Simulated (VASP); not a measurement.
# WS2 (P6_3/mmc) in VASP: a series of runs

Aim: see how the results for WS2 move with the level of theory and the settings. Levels: PBE, PBEsol, revPBE, PBEsol+D4. Tasks: single point, relaxation of cell and atoms.

Program: VASP 6.6.1. These are calculated values, not measurements. Logs are shortened: lines on timing, memory, paths and dates and some standing lists are left out, and cuts for length are marked.

## 1. The cell of the first run

It takes space group P6_3/mmc (No. 194, hexagonal). The conventional cell has a = 3.180 Å, b = 3.180 Å, c = 12.500 Å, α = 90.00°, β = 90.00°, γ = 120.00°. Within 3.2 Å of W (site symmetry -6m2) lie 6 S at 2.41 Å and 6 W at 3.18 Å. S (site symmetry 3m) has 3 W at 2.41 Å and 7 S at 3.12 to 3.18 Å within 3.2 Å.

## 2. Single point, PBE

INCAR

```
SYSTEM = WS2
  PREC = Accurate
  ENCUT = 520
  EDIFF = 1E-6
  ISMEAR = -1
  SIGMA = 0.05
  LREAL = .False.
  LASPH = .True.
  NELM = 60
  ALGO = Normal
  ISIF = 2
  LWAVE = .False.
  LCHARG = .False.
  GGA = PE
  NBANDS = 35
```

KPOINTS

```
regular mesh
0
Gamma
  17 17 4
  0 0 0
```

POSCAR

```
WS2
1.0
    3.1800000000      0.0000000000      0.0000000000
   -1.5900000000      2.7539607840      0.0000000000
    0.0000000000      0.0000000000     12.5000000000
W S
2 4
Direct
    0.6666666667      0.3333333333      0.7500000000
    0.3333333333      0.6666666667      0.2500000000
    0.6666666667      0.3333333333      0.3750000000
    0.3333333333      0.6666666667      0.8750000000
    0.6666666667      0.3333333333      0.1250000000
    0.3333333333      0.6666666667      0.6250000000
```

Potentials or basis: VASP PAW PBE potentials, release 64 (W_sv, S).

Started as:

```sh
cat potpaw_PBE.64/W_sv/POTCAR potpaw_PBE.64/S/POTCAR > POTCAR
mpirun -np 1 vasp_std > vasp.out
```

OUTCAR:

```text
SYSTEM = WS2
   PREC = Accurate
   ENCUT = 520
   EDIFF = 1E-6
   ISMEAR = -1
   LREAL = .False.
   LASPH = .True.
   NELM = 60
   ISIF = 2
   GGA = PE

 ion  position               nearest neighbor table
   1  0.667  0.333  0.750-   4 2.41   6 2.41   4 2.41   6 2.41   4 2.41   6 2.41
   2  0.333  0.667  0.250-   3 2.41   5 2.41   3 2.41   5 2.41   3 2.41   5 2.41
   3  0.667  0.333  0.375-   2 2.41   2 2.41   2 2.41
   4  0.333  0.667  0.875-   1 2.41   1 2.41   1 2.41
   5  0.667  0.333  0.125-   2 2.41   2 2.41   2 2.41
   6  0.333  0.667  0.625-   1 2.41   1 2.41   1 2.41

  LATTYP: Found a hexagonal cell.
 ALAT       =     3.1800000000
 C/A-ratio  =     3.9308176101

  Lattice vectors:

 A1 = (   3.1800000000,   0.0000000000,   0.0000000000)
 A2 = (  -1.5900000000,   2.7539607840,   0.0000000000)
 A3 = (   0.0000000000,   0.0000000000,  12.5000000000)

Analysis of symmetry for initial positions (statically):
=====================================================================
 Subroutine PRICEL returns:
 Original cell was already a primitive cell.

 Routine SETGRP: Setting up the symmetry group for a
 hexagonal supercell.

 Subroutine GETGRP returns: Found 24 space group operations
 (whereof 12 operations were pure point group operations)
 out of a pool of 24 trial point group operations.

The static configuration has the point symmetry D_3d.
 The point group associated with its full space group is D_6h.

Analysis of symmetry for dynamics (positions and initial velocities):
=====================================================================
 Subroutine PRICEL returns:
 Original cell was already a primitive cell.

 Routine SETGRP: Setting up the symmetry group for a
 hexagonal supercell.

 Subroutine GETGRP returns: Found 24 space group operations
 (whereof 12 operations were pure point group operations)
 out of a pool of 24 trial point group operations.

The dynamic configuration has the point symmetry D_3d.
 The point group associated with its full space group is D_6h.

 Subroutine INISYM returns: Found 24 space group operations
 (whereof 12 operations are pure point group operations),
 and found     1 'primitive' translations

----------------------------------------------------------------------------------------

                                     Primitive cell

  volume of cell :     109.4699

  direct lattice vectors                    reciprocal lattice vectors
     3.180000000  0.000000000  0.000000000     0.314465409  0.181556688  0.000000000
    -1.590000000  2.753960784  0.000000000     0.000000000  0.363113377  0.000000000
     0.000000000  0.000000000 12.500000000     0.000000000  0.000000000  0.080000000

  length of vectors
     3.180000000  3.180000000 12.500000000     0.363113377  0.363113377  0.080000000

  position of ions in fractional coordinates (direct lattice)
     0.666666667  0.333333333  0.750000000
     0.333333333  0.666666667  0.250000000
     0.666666667  0.333333333  0.375000000
     0.333333333  0.666666667  0.875000000
     0.666666667  0.333333333  0.125000000
     0.333333333  0.666666667  0.625000000

  ion indices of the primitive-cell ions
   primitive index   ion index
                 1           1
                 2           2
                 3           3
                 4           4
                 5           5
                 6           6

----------------------------------------------------------------------------------------

 KPOINTS: regular mesh

Automatic generation of k-mesh.
 Grid dimensions read from file:
 generate k-points for:   17   17    4

 Generating k-lattice:

  Cartesian coordinates                     Fractional coordinates (reciprocal lattice)
     0.018497965  0.010679805  0.000000000     0.058823529 -0.000000000  0.000000000
     0.000000000  0.021359610  0.000000000     0.000000000  0.058823529  0.000000000
     0.000000000  0.000000000  0.020000000     0.000000000  0.000000000  0.250000000

  Length of vectors
     0.021359610  0.021359610  0.020000000

  Shift w.r.t. Gamma in fractional coordinates (k-lattice)
     0.000000000  0.000000000  0.000000000

 Subroutine IBZKPT returns following result:
 ===========================================

 Found     99 irreducible k-points:

 Following reciprocal coordinates:
            Coordinates               Weight
  0.000000  0.000000  0.000000      1.000000
  0.058824 -0.000000  0.000000      6.000000
  0.117647  0.000000  0.000000      6.000000
  0.176471  0.000000  0.000000      6.000000
  0.235294  0.000000  0.000000      6.000000
  0.294118 -0.000000  0.000000      6.000000
[... 16 lines left out ...]
  0.411765  0.117647  0.000000     12.000000
  0.176471  0.176471  0.000000      6.000000
 [... further k-points ...]
   k-points           NKPTS =     99   k-points in BZ     NKDIM =     99   number of bands    NBANDS=     35
   number of dos      NEDOS =    301   number of ions     NIONS =      6
   total plane-waves  NPLWV =  55296
   dimension x,y,z NGX =    24 NGY =   24 NGZ =   96
   dimension x,y,z NGXF=    48 NGYF=   48 NGZF=  192
   ions per type =               2   4
   NGX,Y,Z   is equivalent  to a cutoff of  12.55, 12.55, 12.77 a.u.
   NGXF,Y,Z  is equivalent  to a cutoff of  25.09, 25.09, 25.54 a.u.
 SYSTEM =  WS2
   PREC   = accura    normal or accurate (medium, high low for compatibility)
   ISTART =      0    job   : 0-new  1-cont  2-samecut
   ICHARG =      2    charge: 1-file 2-atom 10-const
   ISPIN  =      1    spin polarized calculation?
   LNONCOLLINEAR =      F non collinear calculations
   LSORBIT =      F    spin-orbit coupling
   LASPH  =      T    aspherical Exc in radial PAW
   ENCUT  =  520.0 eV  38.22 Ry    6.18 a.u.   5.91  5.91 23.24*2*pi/ulx,y,z
   NELM   =     60;   NELMIN=  2; NELMDL= -5     # of ELM steps
   EDIFF  = 0.1E-05   stopping-criterion for ELM
   LREAL  =      F    real-space projection
   EDIFFG = 0.1E-04   stopping-criterion for IOM
   NSW    =      0    number of steps for IOM
   IBRION =     -1    ionic relax: 0-MD 1-quasi-New 2-CG
   NFREE  =      0    steps in history (QN), initial steepest desc. (CG)
   ISIF   =      2    stress and relaxation
   ISYM   =      2    0-nonsym 1-usesym 2-fastsym
   POTIM  = 0.5000    time-step for ionic-motion
   TEBEG  =    0.0;   TEEND  =   0.0 temperature during run
   PSTRESS=    0.0 pullay stress
   NELECT =      52.0000    total number of electrons
   NUPDOWN=      -1.0000    fix difference up-down
   EMIN   =  10.00;   EMAX   =-10.00  energy-range for DOS
   EFERMI =   0.00;   METHOD = LEGACY
   ISMEAR =    -1;   SIGMA  =   0.05  broadening in eV -4-tet -1-fermi 0-gaus
   EFERMI_NEDOS =   21; number of points for ismear=-14 and -15
   IALGO  =     38    algorithm
   IMIX   =      4    mixing-type and parameters
     AMIX     =   0.40;   BMIX     =  1.00
     AMIX_MAG =   1.60;   BMIX_MAG =  1.00
  volume/ion in A,a.u.               =      18.24       123.12
  Fermi-wavevector in a.u.,A,eV,Ry     =   1.277353  2.413847 22.199688  1.631631
  Thomas-Fermi vector in A             =   2.409958
   LORBIT       =      0    0 simple, 1 ext, 2 COOP (PROOUT), +10 PAW based schemes
   GGA     = PE    functional components
   LHFCALC =     F    Hartree Fock is set to
   AEXX    =    0.0000 exact exchange contribution
   IVDW    =     0    specifies the selected vdW correction
   LEPSILON=     F    determine dielectric tensor
   LRPA    =     F    only Hartree local field effects (RPA)
 non-spin polarized calculation
  energy-cutoff  :      520.00
  volume of cell :      109.47
 maximum number of plane-waves:      2974
 NGX is ok and might be reduce to    24
   NGX = 11   NGY = 11   NGZ = 47

 number of electron      52.0000006 magnetization

 Free energy of the ion-electron system (eV)
  ---------------------------------------------------
  ext. energy  EPLUGINS =         0.00000000
  ---------------------------------------------------
  free energy    TOTEN  =       -47.28106641 eV

  energy without entropy =      -47.28106606  energy(sigma->0) =      -47.28106624

 E-fermi :   7.6078     XC(G=0): -10.7732

 val. band max:        7.1203235626   @ k =   0.0000   0.0000   0.0000
 cond. band min:       8.1777118060   @ k =   0.1765   0.1765   0.0000
 fundamental gap:      1.0573882434
 Fermi energy:         7.6078330930

 k-point     1 :       0.0000    0.0000    0.0000
  band No.  band energies     occupation
      1     -67.5158      2.00000
      2     -67.5158      2.00000
      3     -31.7551      2.00000
      4     -31.7550      2.00000
      5     -31.6060      2.00000
      6     -31.6060      2.00000
[... 27 lines left out ...]
     34       9.6261      0.00000
     35      11.7483      0.00000

 k-point     2 :       0.0588   -0.0000    0.0000
  band No.  band energies     occupation
      1     -67.5152      2.00000
      2     -67.5152      2.00000
      3     -31.7530      2.00000
      4     -31.7529      2.00000
      5     -31.6176      2.00000
      6     -31.6176      2.00000
[... 27 lines left out ...]
     34       9.5777      0.00000
     35      12.0291      0.00000

 k-point     3 :       0.1176    0.0000    0.0000
  band No.  band energies     occupation
      1     -67.5136      2.00000
      2     -67.5136      2.00000
      3     -31.7470      2.00000
      4     -31.7470      2.00000
      5     -31.6508      2.00000
      6     -31.6508      2.00000
[... 27 lines left out ...]
     34       9.8151      0.00000
     35      12.7180      0.00000

 k-point     4 :       0.1765    0.0000    0.0000
  band No.  band energies     occupation
      1     -67.5111      2.00000
      2     -67.5111      2.00000
      3     -31.7379      2.00000
      4     -31.7379      2.00000
      5     -31.7007      2.00000
      6     -31.7007      2.00000
[... 27 lines left out ...]
     34      10.2149      0.00000
     35      13.4700      0.00000

 k-point     5 :       0.2353    0.0000    0.0000
  band No.  band energies     occupation
      1     -67.5081      2.00000
      2     -67.5081      2.00000
      3     -31.7603      2.00000
      4     -31.7602      2.00000
      5     -31.7270      2.00000
      6     -31.7269      2.00000
[... 638 lines left out ...]
 k-point    22 :       0.3529    0.1176    0.0000
  band No.  band energies     occupation
      1     -67.4995      2.00000
      2     -67.4995      2.00000
      3     -31.9061      2.00000
      4     -31.9061      2.00000
      5     -31.7051      2.00000
      6     -31.7051      2.00000
[... 27 lines left out ...]
     34      11.5747      0.00000
     35      12.2561      0.00000

 k-point    23 :       0.4118    0.1176    0.0000
  band No.  band energies     occupation
      1     -67.4985      2.00000
      2     -67.4985      2.00000
      3     -31.9244      2.00000
      4     -31.9244      2.00000
      5     -31.7119      2.00000
      6     -31.7119      2.00000
[... 27 lines left out ...]
     34      11.4731      0.00000
     35      11.8635      0.00000

 k-point    24 :       0.1765    0.1765    0.0000
  band No.  band energies     occupation
      1     -67.5043      2.00000
      2     -67.5043      2.00000
      3     -31.8156      2.00000
      4     -31.8156      2.00000
      5     -31.7131      2.00000
      6     -31.7130      2.00000
[... 27 lines left out ...]
     34      11.4423      0.00000
     35      14.1721      0.00000

 [... further k-points ...]

------------------------ aborting loop because EDIFF is reached ----------------------------------------

  FORCE on cell =-STRESS in cart. coord.  units (eV):
  Direction    XX          YY          ZZ          XY          YZ          ZX
  --------------------------------------------------------------------------------------
  -------------------------------------------------------------------------------------
  Total        1.1116475      1.1116475      2.3751605      0.0000000     -0.0000000      0.0000000
  in kB       16.2698211     16.2698211     34.7623129      0.0000000     -0.0000000      0.0000000
  external PRESSURE =      22.4339850 kB  Pullay stress =       0.0000000 kB

 VOLUME and BASIS-vectors are now :
 -----------------------------------------------------------------------------
  energy-cutoff  :      520.00
  volume of cell :      109.47
      direct lattice vectors                 reciprocal lattice vectors
     3.180000000  0.000000000  0.000000000     0.314465409  0.181556688  0.000000000
    -1.590000000  2.753960784  0.000000000     0.000000000  0.363113377  0.000000000
     0.000000000  0.000000000 12.500000000     0.000000000  0.000000000  0.080000000

 POSITION                                       TOTAL-FORCE (eV/Angst)
 -----------------------------------------------------------------------------------
      1.59000      0.91799      9.37500         0.000000     -0.000000      0.000000
     -0.00000      1.83597      3.12500        -0.000000      0.000000      0.000000
      1.59000      0.91799      4.68750         0.000000     -0.000000      0.131866
     -0.00000      1.83597     10.93750        -0.000000     -0.000000      0.131866
      1.59000      0.91799      1.56250        -0.000000      0.000000     -0.131866
     -0.00000      1.83597      7.81250        -0.000000      0.000000     -0.131866
 -----------------------------------------------------------------------------------
    total drift:                               -0.000000      0.000000     -0.000000

  FREE ENERGIE OF THE ION-ELECTRON SYSTEM (eV)
  ---------------------------------------------------
  free  energy   TOTEN  =       -47.2810664078 eV

  energy  without entropy=      -47.2810660646  energy(sigma->0) =      -47.28106624
```

Wall time 8.8 min (1 thread of Intel Xeon 8259CL, shared host); peak memory 0.42 GiB.

What came out:

* Free energy: -47.2811 eV
* Pressure: 2.2 GPa
* Largest force: 0.132 eV/Å
* Band gap on the k mesh: 1.06 eV (least direct gap 1.86 eV)

Forces in eV/Å, atoms in the order of the input:
```
W    0.000  0.000  0.000
W    0.000  0.000  0.000
S    0.000  0.000  0.132
S    0.000  0.000  0.132
S    0.000  0.000 -0.132
S    0.000  0.000 -0.132
```

Levels at points of the mesh, in eV from the valence-band top:
```csv
k point,band 22,band 23,band 24,band 25,band 26,band 27,band 28,band 29,band 30,band 31
"(0.00, 0.00, 0.00)",-2.25,-2.25,-1.57,-1.08,0.00,2.26,2.26,2.27,2.27,2.35
"(0.00, 0.00, 0.50)",-2.27,-2.27,-2.27,-0.30,-0.30,2.25,2.25,2.25,2.25,2.44
```

Caveat: spin-orbit coupling is left out, which moves the levels of the heavy elements; this functional lacks dispersion, which binds layers or chains, so the pressure and a relaxed spacing across them are unreliable. A k mesh can miss the band edges.

## 3. Relaxation of cell and atoms, PBEsol, target pressure 10 GPa, at which the enthalpy is minimised

INCAR

```
SYSTEM = WS2
PREC = Accurate
ENCUT = 600
EDIFF = 1E-7
ISMEAR = -1
SIGMA = 0.05
LREAL = .FALSE.
LASPH = .TRUE.
NELM = 100
ALGO = Normal
ISIF = 3
LWAVE = .FALSE.
LCHARG = .FALSE.
GGA = PS
IBRION = 2
NSW = 60
EDIFFG = -0.01
PSTRESS = 100.0
```

KPOINTS

```
regular mesh
0
G
  10 10 3
  0 0 0
```

POSCAR is that of step 2.

Potentials or basis: VASP PAW PBE potentials, release 64 (W_sv, S).

Started as:

```sh
cat potpaw_PBE.64/W_sv/POTCAR potpaw_PBE.64/S/POTCAR > POTCAR
mpirun -np 1 vasp_std > vasp.out
```

Wall time 11 min (1 thread of Intel Xeon 6975P-C (Granite Rapids), shared host); peak memory 0.32 GiB.

Results (log left out):

```yaml
Free_energy: -50.2152 eV
Relaxed_volume: 15.58 Å³/atom
Relaxed_cell: a = 3.077 Å, b = 3.077 Å, c = 11.404 Å, α = 90.00°, β = 90.00°, γ = 120.00°
Space_group_after_relaxing_to_0.1_Å: P6_3/mmc (No. 194)
Energy_change_on_relaxing_the_run_minimises_the_enthalpy: +52.8 meV/atom
Ionic_steps: 12
Pressure_after_relaxing: 10.0 GPa
Band_gap_on_the_k_mesh: 0.50 eV (least direct gap 2.05 eV)
```

Forces in eV/Å, atoms in the order of the input:
```
W    0.000  0.000  0.000
W    0.000  0.000  0.000
S    0.000  0.000 -0.003
S    0.000  0.000 -0.003
S    0.000  0.000  0.003
S    0.000  0.000  0.003
```

The path:
| step | energy change (eV) | largest force (eV/Å) | pressure (GPa) | volume (Å³) |
| --- | --- | --- | --- | --- |
| 1 | 0.0000 | 0.1341 | -2.56 | 109.47 |
| 2 | 2.6611 | 4.9153 | 51.93 | 88.33 |
| 3 | 0.1249 | 1.0828 | 9.18 | 102.64 |
| 4 | 0.1424 | 1.1425 | 9.79 | 102.34 |
| 5 | 0.1769 | 0.4388 | 9.62 | 99.45 |
| 6 | 0.2217 | 0.2394 | 9.64 | 98.61 |
| 7 | 0.2325 | 0.2106 | 10.00 | 96.50 |
| 8 | 0.3591 | 0.1118 | 11.64 | 92.90 |
| 9 | 0.2456 | 0.5111 | 4.86 | 95.27 |
| 10 | 0.3211 | 0.0404 | 9.97 | 93.45 |
| 11 | 0.3150 | 0.0174 | 10.00 | 93.54 |
| 12 | 0.3169 | 0.0030 | 9.99 | 93.51 |

Final structure:
```xyz
6
Lattice="3.0771 0.0000 0.0000 -1.5385 2.6648 0.0000 0.0000 0.0000 11.4037" Properties=species:S:1:pos:R:3 pbc="T T T"
W     1.5385    0.8883    8.5528
W     0.0000    1.7765    2.8509
S     1.5385    0.8883    4.4283
S     0.0000    1.7765   10.1302
S     1.5385    0.8883    1.2735
S     0.0000    1.7765    6.9754
```

Levels at points of the mesh, in eV from the valence-band top:
| k point | band 24 | band 25 | band 26 | band 27 | band 28 | band 29 |
| --- | --- | --- | --- | --- | --- | --- |
| (0.00, 0.00, 0.00) | -1.88 | -1.06 | 0.00 | 2.05 | 2.05 | 2.18 |
| (0.50, 0.00, 0.00) | -2.25 | -1.85 | -1.75 | 2.30 | 2.37 | 2.46 |

Caveat: the cell is relaxed towards a set pressure, so the run minimises the enthalpy, not the energy; the PAW data sets were made with another functional, which shifts forces and pressure a little; spin-orbit coupling is left out, which moves the levels of the heavy elements. A k mesh can miss the band edges.

[end of part 1 of 2]
